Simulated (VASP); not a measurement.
# Cd (P6_3/mmc) in VASP: vibrations by perturbation theory with PBE

Aim: the vibrations by perturbation theory of Cd with PBE.

Program: VASP 6.6.1. These are calculated values, not measurements. Logs are shortened: lines on timing, memory, paths and dates and some standing lists are left out, and cuts for length are marked.

## (1) The cell of the first run

The structure is hexagonal, space group P6_3/mmc (No. 194). Conventional cell: a = 3.030 Å, b = 3.030 Å, c = 5.771 Å, α = 90.00°, β = 90.00°, γ = 120.00°. Within 4.0 Å of Cd (site symmetry -6m2) lie 12 Cd at 3.03 to 3.37 Å.

## (2) Vibrations by perturbation theory, PBE

INCAR

```
  PREC = Accurate
  ENCUT = 500
  EDIFF = 1E-8
  ISMEAR = -1
  SIGMA = 0.15
  LREAL = F
  LASPH = T
  NELM = 120
  ALGO = Normal
  ISIF = 2
  LWAVE = F
  LCHARG = F
  GGA = PE
  IBRION = 8
  NSW = 1
  GGA_COMPAT = F
```

KPOINTS

```
Automatic mesh
0
Gamma
  24 24 10
```

POSCAR

```
Cd
1.0
    1.5150327395     -2.6241144841      0.0000000000
    1.5150327395      2.6241144841      0.0000000000
    0.0000000000      0.0000000000      5.7709359386
Cd
2
Direct
    0.3333331537      0.6666668463      0.2500000000
    0.6666668463      0.3333331537      0.7500000000
```

Potentials or basis: VASP PAW PBE potentials, release 64 (Cd).

Run with:

```
$ cat potpaw_PBE.64/Cd/POTCAR > POTCAR
$ mpirun -np 1 vasp_std > vasp.out
```

OUTCAR:

```text
PREC = Accurate
   ENCUT = 500
   EDIFF = 1E-8
   ISMEAR = -1
   LREAL = F
   LASPH = T
   NELM = 120
   ISIF = 2
   GGA = PE
   IBRION = 8
   NSW = 1

 ion  position               nearest neighbor table
   1  0.333  0.667  0.250-   2 3.37   2 3.37   2 3.37   2 3.37   2 3.37   2 3.37
   2  0.667  0.333  0.750-   1 3.37   1 3.37   1 3.37   1 3.37   1 3.37   1 3.37

  LATTYP: Found a hexagonal cell.
 ALAT       =     3.0300661754
 C/A-ratio  =     1.9045577240

  Lattice vectors:

 A1 = (   1.5150327395,  -2.6241144841,   0.0000000000)
 A2 = (   1.5150327395,   2.6241144841,   0.0000000000)
 A3 = (   0.0000000000,   0.0000000000,   5.7709359386)

Analysis of symmetry for initial positions (statically):
=====================================================================
 Subroutine PRICEL returns:
 Original cell was already a primitive cell.

 Routine SETGRP: Setting up the symmetry group for a
 hexagonal supercell.

 Subroutine GETGRP returns: Found 24 space group operations
 (whereof 12 operations were pure point group operations)
 out of a pool of 24 trial point group operations.

The static configuration has the point symmetry D_3d.
 The point group associated with its full space group is D_6h.

Analysis of symmetry for dynamics (positions and initial velocities):
=====================================================================
 Subroutine PRICEL returns:
 Original cell was already a primitive cell.

 Routine SETGRP: Setting up the symmetry group for a
 hexagonal supercell.

 Subroutine GETGRP returns: Found 24 space group operations
 (whereof 12 operations were pure point group operations)
 out of a pool of 24 trial point group operations.

The dynamic configuration has the point symmetry D_3d.
 The point group associated with its full space group is D_6h.

 Subroutine INISYM returns: Found 24 space group operations
 (whereof 12 operations are pure point group operations),
 and found     1 'primitive' translations

----------------------------------------------------------------------------------------

                                     Primitive cell

  volume of cell :      45.8861

  direct lattice vectors                    reciprocal lattice vectors
     1.515032740 -2.624114484  0.000000000     0.330025871 -0.190540467  0.000000000
     1.515032740  2.624114484  0.000000000     0.330025871  0.190540467  0.000000000
     0.000000000  0.000000000  5.770935939     0.000000000  0.000000000  0.173282118

  length of vectors
     3.030066175  3.030066175  5.770935939     0.381081022  0.381081022  0.173282118

  position of ions in fractional coordinates (direct lattice)
     0.333333154  0.666666846  0.250000000
     0.666666846  0.333333154  0.750000000

  ion indices of the primitive-cell ions
   primitive index   ion index
                 1           1
                 2           2

----------------------------------------------------------------------------------------

 KPOINTS: Automatic mesh

Automatic generation of k-mesh.
 Grid dimensions read from file:
 generate k-points for:   24   24   10

 Generating k-lattice:

  Cartesian coordinates                     Fractional coordinates (reciprocal lattice)
     0.013751078 -0.007939186  0.000000000     0.041666667 -0.000000000  0.000000000
     0.013751078  0.007939186  0.000000000    -0.000000000  0.041666667  0.000000000
     0.000000000  0.000000000  0.017328212     0.000000000  0.000000000  0.100000000

  Length of vectors
     0.015878376  0.015878376  0.017328212

  Shift w.r.t. Gamma in fractional coordinates (k-lattice)
     0.000000000  0.000000000  0.000000000

 Subroutine IBZKPT returns following result:
 ===========================================

 Found    366 irreducible k-points:

 Following reciprocal coordinates:
            Coordinates               Weight
  0.000000  0.000000  0.000000      1.000000
  0.041667 -0.000000  0.000000      6.000000
  0.083333 -0.000000  0.000000      6.000000
  0.125000 -0.000000  0.000000      6.000000
  0.166667 -0.000000  0.000000      6.000000
  0.208333 -0.000000  0.000000      6.000000
[... 16 lines left out ...]
  0.416667  0.041667  0.000000     12.000000
  0.458333  0.041667  0.000000     12.000000
 [... further k-points ...]
   k-points           NKPTS =    366   k-points in BZ     NKDIM =    366   number of bands    NBANDS=     16
   number of dos      NEDOS =    301   number of ions     NIONS =      2
   total plane-waves  NPLWV =  24192
   dimension x,y,z NGX =    24 NGY =   24 NGZ =   42
[... 19 lines left out ...]
   NFREE  =      0    steps in history (QN), initial steepest desc. (CG)
   ISIF   =      2    stress and relaxation
   ISYM   =      2    0-nonsym 1-usesym 2-fastsym
   POTIM  = 0.5000    time-step for ionic-motion
   TEBEG  =    0.0;   TEEND  =   0.0 temperature during run
   PSTRESS=    0.0 pullay stress
   NELECT =      24.0000    total number of electrons
   NUPDOWN=      -1.0000    fix difference up-down
   EMIN   =  10.00;   EMAX   =-10.00  energy-range for DOS
   EFERMI =   0.00;   METHOD = LEGACY
   ISMEAR =    -1;   SIGMA  =   0.15  broadening in eV -4-tet -1-fermi 0-gaus
   EFERMI_NEDOS =   21; number of points for ismear=-14 and -15
   IALGO  =     38    algorithm
   IMIX   =      4    mixing-type and parameters
     AMIX     =   0.40;   BMIX     =  1.00
     AMIX_MAG =   1.60;   BMIX_MAG =  1.00
  volume/ion in A,a.u.               =      22.94       154.83
  Fermi-wavevector in a.u.,A,eV,Ry     =   1.319021  2.492587 23.671623  1.739815
  Thomas-Fermi vector in A             =   2.448949
   LORBIT       =      0    0 simple, 1 ext, 2 COOP (PROOUT), +10 PAW based schemes
   GGA     = PE    functional components
   LHFCALC =     F    Hartree Fock is set to
   AEXX    =    0.0000 exact exchange contribution
   IVDW    =     0    specifies the selected vdW correction
   LEPSILON=     F    determine dielectric tensor
   LRPA    =     F    only Hartree local field effects (RPA)
 non-spin polarized calculation
  energy-cutoff  :      500.00
  volume of cell :       45.89
 maximum number of plane-waves:      1192
 NGX is ok and might be reduce to    24

--------------------------------------- Ionic step        1  -------------------------------------------

 number of electron      23.9999993 magnetization

 Free energy of the ion-electron system (eV)
  ---------------------------------------------------
  ext. energy  EPLUGINS =         0.00000000
  ---------------------------------------------------
  free energy    TOTEN  =        -1.51491171 eV

  energy without entropy =       -1.47060538  energy(sigma->0) =       -1.49275855

 E-fermi :   2.5520     XC(G=0): -10.7103

 val. band max:        2.5463235589   @ k =   0.3750   0.1250   0.0000
 cond. band min:       2.5800114858   @ k =   0.2500   0.2083   0.0000
 fundamental gap:      0.0336879269
 Fermi energy:         2.5519538242

 k-point     1 :       0.0000    0.0000    0.0000
  band No.  band energies     occupation
      1      -7.1064      2.00000
      2      -6.8909      2.00000
      3      -6.5666      2.00000
      4      -6.5666      2.00000
      5      -6.5247      2.00000
      6      -6.5247      2.00000
[... 433 lines left out ...]
      3      -6.9106      2.00000
      4      -6.5099      2.00000
      5      -6.3393      2.00000
      6      -6.2426      2.00000
[... 8 lines left out ...]
     15       5.6246      0.00000
     16       7.7585      0.00000

 [... further k-points ...]

------------------------ aborting loop because EDIFF is reached ----------------------------------------

  FORCE on cell =-STRESS in cart. coord.  units (eV):
  Direction    XX          YY          ZZ          XY          YZ          ZX
  --------------------------------------------------------------------------------------
  -------------------------------------------------------------------------------------
  Total        0.0907323      0.0907324      0.0430994      0.0000000      0.0000000      0.0000000
  in kB        3.1680470      3.1680489      1.5048768      0.0000000      0.0000000      0.0000000
  external PRESSURE =       2.6136576 kB  Pullay stress =       0.0000000 kB

 VOLUME and BASIS-vectors are now :
 -----------------------------------------------------------------------------
  energy-cutoff  :      500.00
  volume of cell :       45.89
      direct lattice vectors                 reciprocal lattice vectors
     1.515032740 -2.624114484  0.000000000     0.330025871 -0.190540467  0.000000000
     1.515032740  2.624114484  0.000000000     0.330025871  0.190540467  0.000000000
     0.000000000  0.000000000  5.770935939     0.000000000  0.000000000  0.173282118

 POSITION                                       TOTAL-FORCE (eV/Angst)
 -----------------------------------------------------------------------------------
      1.51503      0.87471      1.44273         0.000000     -0.000000      0.000000
      1.51503     -0.87471      4.32820        -0.000000      0.000000      0.000000
 -----------------------------------------------------------------------------------
    total drift:                               -0.000000      0.000111      0.000001

  FREE ENERGIE OF THE ION-ELECTRON SYSTEM (eV)
  ---------------------------------------------------
  free  energy   TOTEN  =        -1.5149117128 eV

  energy  without entropy=       -1.4706053805  energy(sigma->0) =       -1.49275855

[... ionic steps 2 to 3 ...]

--------------------------------------- Ionic step        4  -------------------------------------------

------------------------ aborting loop because EDIFF is reached ----------------------------------------

[... ionic steps 5 to 5 ...]

--------------------------------------- Ionic step        6  -------------------------------------------

 Free energy of the ion-electron system (eV)
  ---------------------------------------------------
  ---------------------------------------------------
  free energy    TOTEN  =        -0.45056446 eV

  energy without entropy =       -0.45056446

------------------------ aborting loop because EDIFF is reached ----------------------------------------

 INTERNAL STRAIN TENSOR  FOR ION    1  DIRECTION 3   (eV/Angst):
 -----------------------------------------------------------------------------
     0.00131  0.00000  0.00000
    -0.00000  0.00131  0.00000
     0.00000 -0.00000  0.00168

 INTERNAL STRAIN TENSOR FOR ION    2 for displacements in x,y,z  (eV/Angst):
          X           Y           Z          XY          YZ          ZX
  --------------------------------------------------------------------------------
  x    -0.00000     0.00000    -0.00000     0.54788     0.00000     0.00000
  y     0.54788    -0.54788    -0.00000     0.00000     0.00000     0.00000
  z    -0.00000     0.00000     0.00000    -0.00000     0.00000     0.00000

 SECOND DERIVATIVES (NOT SYMMETRIZED)
 ------------------------------------
               1X          1Y          1Z          2X          2Y          2Z
  1X    -0.183809    0.000000    0.000000    0.183809    0.000000    0.000000
  1Y     0.000000   -0.183809    0.000000    0.000000    0.183809    0.000000
  1Z    -0.000000   -0.000000   -1.547307    0.000000    0.000000    1.547307
  2X     0.183809    0.000000    0.000000   -0.183809    0.000000    0.000000
  2Y     0.000000    0.183809    0.000000    0.000000   -0.183809    0.000000
  2Z     0.000000    0.000000    1.547307   -0.000000   -0.000000   -1.547307

 Eigenvectors and eigenvalues of the dynamical matrix
 ----------------------------------------------------

   1 f  =    2.593878 THz    16.297819 2PiTHz   86.522470 cm-1    10.727414 meV
             X         Y         Z           dx          dy          dz
      1.515033  0.874706  1.442734     0.000000    0.000000    0.707107
      1.515033 -0.874706  4.328202    -0.000000   -0.000000   -0.707107
[... 11 lines left out ...]
   4 f  =    0.000000 THz     0.000000 2PiTHz    0.000000 cm-1     0.000000 meV
             X         Y         Z           dx          dy          dz
      1.515033  0.874706  1.442734     0.069743   -0.376423    0.594509
      1.515033 -0.874706  4.328202     0.069743   -0.376423    0.594509

   5 f/i=    0.000000 THz     0.000000 2PiTHz    0.000000 cm-1     0.000000 meV
             X         Y         Z           dx          dy          dz
      1.515033  0.874706  1.442734     0.668993   -0.149733   -0.173286
      1.515033 -0.874706  4.328202     0.668993   -0.149733   -0.173286

   6 f/i=    0.000000 THz     0.000000 2PiTHz    0.000000 cm-1     0.000000 meV
             X         Y         Z           dx          dy          dz
      1.515033  0.874706  1.442734     0.218138    0.579556    0.341366
      1.515033 -0.874706  4.328202     0.218138    0.579556    0.341366

--------------------------------------------------------------------------------------------------------

 ELASTIC MODULI CONTR FROM IONIC RELAXATION (kBar)
 Direction    XX          YY          ZZ          XY          YZ          ZX
 --------------------------------------------------------------------------------
 XX         -57.0210     57.0210      0.0000      0.0000     -0.0000      0.0000
 YY          57.0210    -57.0211     -0.0000     -0.0000      0.0000      0.0000
 ZZ           0.0000     -0.0000     -0.0000      0.0000      0.0000      0.0000
 XY           0.0000     -0.0000      0.0000    -57.0210      0.0000      0.0000
 YZ          -0.0000      0.0000      0.0000      0.0000     -0.0000      0.0000
 ZX           0.0000      0.0000      0.0000      0.0000      0.0000      0.0000
 --------------------------------------------------------------------------------
```

It took 22 min on 1 thread of Intel Xeon Platinum 8259CL at 2.50GHz (Skylake/Cascade Lake), shared host; peak memory 2.1 GiB.

Results:

- Highest phonon frequency at Γ: 87 cm⁻¹

Phonon frequencies in cm⁻¹ (negative: imaginary):
```
              q point     frequencies
(0.000, 0.000, 0.000)  0 0 0 30 30 87
```
